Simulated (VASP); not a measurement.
A run of VASP 6.6.1 is set up as follows.

File INCAR:

```
PREC = Accurate ; ENCUT = 520
EDIFF = 1E-6 ; ISMEAR = -1
SIGMA = 0.05 ; LREAL = False
LASPH = True ; NELM = 100
ALGO = Normal ; ISIF = 2
LWAVE = False ; LCHARG = False
GGA = PS ; NBANDS = 56
```

The input KPOINTS:

```
Automatic mesh
0
Gamma
  5 6 5
```

The input POSCAR:

```
HfO2
1.0
    5.2277202966      0.0000000000      0.0000000000
    0.0000000000      5.0170869806      0.0000000000
    0.0000000000      0.0000000000      5.0412754505
Hf O
4 8
Direct
    0.9670743264      0.7324385068      0.7422993407
    0.5329256736      0.7324385068      0.2422993407
    0.4670743264      0.2675614932      0.7422993407
    0.0329256736      0.2675614932      0.2422993407
    0.6319855427      0.9282791400      0.8799205498
    0.8680144573      0.9282791400      0.3799205498
    0.2340325094      0.5403522643      0.4907801096
    0.2659674906      0.5403522643      0.9907801096
    0.7659674906      0.4596477357      0.9907801096
    0.7340325094      0.4596477357      0.4907801096
    0.1319855427      0.0717208600      0.8799205498
    0.3680144573      0.0717208600      0.3799205498
```

Potentials or basis: VASP PAW PBE potentials, release 64 (Hf_pv, O).

The run is started by

```bash
$ cat potpaw_PBE.64/Hf_pv/POTCAR potpaw_PBE.64/O/POTCAR > POTCAR
$ mpirun -np 1 vasp_std > vasp.out
```

Predict the largest force.

0.060 eV/Å.

What does it give for the pressure?

-3.1 GPa.

What does it give for the band gap on the k mesh?

4.32 eV (least direct gap 4.54 eV).

Forces in eV/Å, atoms in the order of the input:
```
Hf  -0.044 -0.006 -0.040
Hf   0.044 -0.006 -0.040
Hf  -0.044  0.006 -0.040
Hf   0.044  0.006 -0.040
O    0.026  0.004  0.017
O   -0.026  0.004  0.017
O   -0.010 -0.036  0.023
O    0.010 -0.036  0.023
O    0.010  0.036  0.023
O   -0.010  0.036  0.023
O    0.026 -0.004  0.017
O   -0.026 -0.004  0.017
```

Caveat: the cell stands under tension; the PAW data sets were made with another functional, which shifts forces and pressure a little; spin-orbit coupling is left out, which moves the levels of the heavy elements. A k mesh can miss the band edges.

The PBEsol single point behind this (12 atoms in its input) took 5 min (wall time) on one MPI rank of Intel Xeon 6975P-C (Granite Rapids). The host was shared, so the time is rough.
